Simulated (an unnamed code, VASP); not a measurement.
**Two plane-wave programs on GdMn**

INCAR

```
PREC = Accurate ; ENCUT = 520
EDIFF = 1E-7 ; ISMEAR = 0
SIGMA = 0.05 ; LREAL = F
LASPH = T ; NELM = 150
ALGO = Normal ; ISIF = 2
LWAVE = F ; LCHARG = F
ISPIN = 2 ; MAGMOM = 8.1 -3.97
LORBIT = 11 ; LMAXMIX = 6
LDAU = T ; LDAUTYPE = 2
LDAUL = 3 -1 ; LDAUU = 6 0
LDAUJ = 0 0 ; LDAUPRINT = 1
GGA = PE ; NBANDS = 26
```

The input KPOINTS:

```
regular mesh
0
Gamma
  8 8 8
```

POSCAR

```
GdMn
1.0
    3.5859652536      0.0000000000      0.0000000000
    0.0000000000      3.5859652536      0.0000000000
    0.0000000000      0.0000000000      3.5859652536
Gd Mn
1 1
Direct
    0.0000000000      0.0000000000      0.0000000000
    0.5000000000      0.5000000000      0.5000000000
```

Input for the unnamed code:

```yaml
crystal:
  lattice:
    - [3.5859652536, 0.0, 0.0]
    - [0.0, 3.5859652536, 0.0]
    - [0.0, 0.0, 3.5859652536]
  atoms:
    - { symbol: Gd, position: [0.0, 0.0, 0.0], spin: 8.1 }
    - { symbol: Mn, position: [0.5, 0.5, 0.5], spin: -3.91 }
basis:
  ecutwfc: 420
  ecutrho_ratio: 4
kpoints:
  mp_grid: { grid: [8, 8, 8] }
hamiltonian:
  xc: pbe
  hubbard:
    sites:
      - { species: Gd, l: f, u_eff: 6.0, starting_ns: start.occupation_matrices }
    ns_hold: { iters: 6 }
scf:
  occupations: { method: gaussian, width: 0.05 }
  lower_state_search: "off"
output:
  forces: true
  stress: true
  eigenvalues: true
  populations: true
  hubbard: { sites: [{ species: Gd, l: f }] }
magnetization:
  spin_polarized: true
```

Alike in both runs: task single point; functional PBE; k mesh 8 × 8 × 8; occupations gaussian, width 0.05 eV; collinear spin; Hubbard terms Gd f U = 6.0 eV.

|  | VASP | unnamed code |
| --- | --- | --- |
| version | VASP 6.6.1 | unnamed code |
| potentials or method | VASP PAW PBE potentials, release 64 (Gd, Mn_pv) | scalar-relativistic, plane waves, PAW |
| plane-wave cutoff (eV) | 520 | 420 |
| valence electrons in the cell | 31 | 33 |

|  | VASP | unnamed code | unnamed code less VASP |
| --- | --- | --- | --- |
| gap on the k mesh at the Fermi level (eV) | none | none | - |
| pressure (GPa) | -0.8 | -0.9 | -0.16 |
| net moment per atom (μB) | 2.06 | 2.06 | +0.005 |
| size of the moment on the site where the two differ most (μB) | 7.12 | 7.37 | +0.244 |

Site moments also hang on the region over which each program counts them. The programs project onto different local orbitals, so the same U acts differently, and such runs can settle in different states. A gap of «none» marks a metal or a gap that the smearing closes. VASP's potentials hold 31 valence electrons a cell and the unnamed code's 33, so a difference there can come from the potentials and not from the codes. The unnamed code's warnings: filled band counts differ across k points.

Neither program's run includes spin-orbit coupling.

Time and hardware:

|  | unnamed code | VASP |
| --- | --- | --- |
| wall time | 4.5 s | not given |
| run on | 2 threads | 1 core |
| processor | Arm Neoverse V2 | virtual AMD Turin |
| launch command | `dft run input.yaml --threads 2 --pin off --max-ram 2662MiB --backend cpu --events-out ev --progress --plain --runs-dir out` | `mpirun -np 1 vasp_std > vasp.out` |

Each time is that of a single run on a host shared with other jobs, which can slow it. A time includes anything else that the run computed. The unnamed code was a development build.
